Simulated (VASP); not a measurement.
Runs of VASP 6.6.1 on WSe2. The structure is that of space group Amm2 (No. 38), or close to it. The cells are those of the table. 

| cell | gap on the mesh (eV) | pressure (GPa) | largest force (eV/Å) |
| --- | --- | --- | --- |
| a = 2.787, b = 3.551, c = 7.006 Å, angles 90.0, 90.0, 113.1°, 3 atoms | none | 11.4 | 1.50 |
| a = 3.722, b = 3.242, c = 6.515 Å, angles 90.0, 90.0, 125.0°, 3 atoms | 0.37 | 6.4 | 2.66 |
| a = 2.864, b = 3.627, c = 6.678 Å, angles 90.0, 90.0, 113.3°, 3 atoms | 0.34 | (c) | 1.75 |
| a = 3.771, b = 3.063, c = 7.006 Å, angles 90.0, 90.0, 128.0°, 3 atoms | 0.52 | 9.1 | 3.77 |
| a = 3.733, b = 3.025, c = 7.169 Å, angles 90.0, 90.0, 128.1°, 3 atoms | 0.35 | 9.1 | 3.44 |
| a = 3.847, b = 3.139, c = 6.678 Å, angles 90.0, 90.0, 127.8°, 3 atoms | 0.37 | (b) | 4.39 |
| a = 2.749, b = 3.513, c = 7.169 Å, angles 90.0, 90.0, 113.0°, 3 atoms | none | 11.6 | 1.38 |
| a = 2.825, b = 3.588, c = 6.842 Å, angles 90.0, 90.0, 113.2°, 3 atoms | none | 11.4 | 1.59 |
| a = 3.809, b = 3.101, c = 6.842 Å, angles 90.0, 90.0, 127.9°, 3 atoms | 0.48 | 9.4 | 4.09 |
| a = 2.836, b = 3.340, c = 7.496 Å, angles 90.0, 90.0, 115.1°, 3 atoms | none | (a) | 0.81 |
| a = 3.492, b = 3.014, c = 7.496 Å, angles 90.0, 90.0, 125.4°, 3 atoms | 0.34 | 4.5 | 1.49 |

Alike in all rows: task single point; level PBE+D3(BJ); potentials or basis VASP PAW PBE potentials, release 64 (W_sv, Se); no spin polarisation; k mesh 9 × 9 × 4; cutoff (eV) 520; smearing gaussian 0.05 eV.

Q: Estimate the missing entries.

A: (a) 5.1; (b) 9.8; (c) 11.5.

Caveats: spin-orbit coupling is left out, which moves the levels of the heavy elements; forces of over 1 eV/Å act on the atoms, so gaps and moduli don't describe the material at rest (at least some runs); the stress differs along the axes, from -13 to 44 GPa (at least some runs); the stress differs along the axes, from -9 to 15 GPa (at least some runs); the stress differs along the axes, from -13 to 38 GPa (at least some runs); the stress differs along the axes, from -5 to 28 GPa (at least some runs); the stress differs along the axes, from -4 to 31 GPa (at least some runs).

A k mesh can miss the band edges, and the runs leave out spin-orbit coupling on Se, W.

A gap of «none» marks levels without a gap at the run's occupations.

Time and hardware: 11 timed runs behind this (PBE+D3(BJ) single point; inputs of 3 atoms) took 53 to 79 s of wall time each (median 69 s), on one MPI rank of AMD EPYC 7R13 (Zen 3). Launch command: `mpirun -np 1 vasp_std > vasp.out`. The hosts were shared with other jobs, which can slow a run.
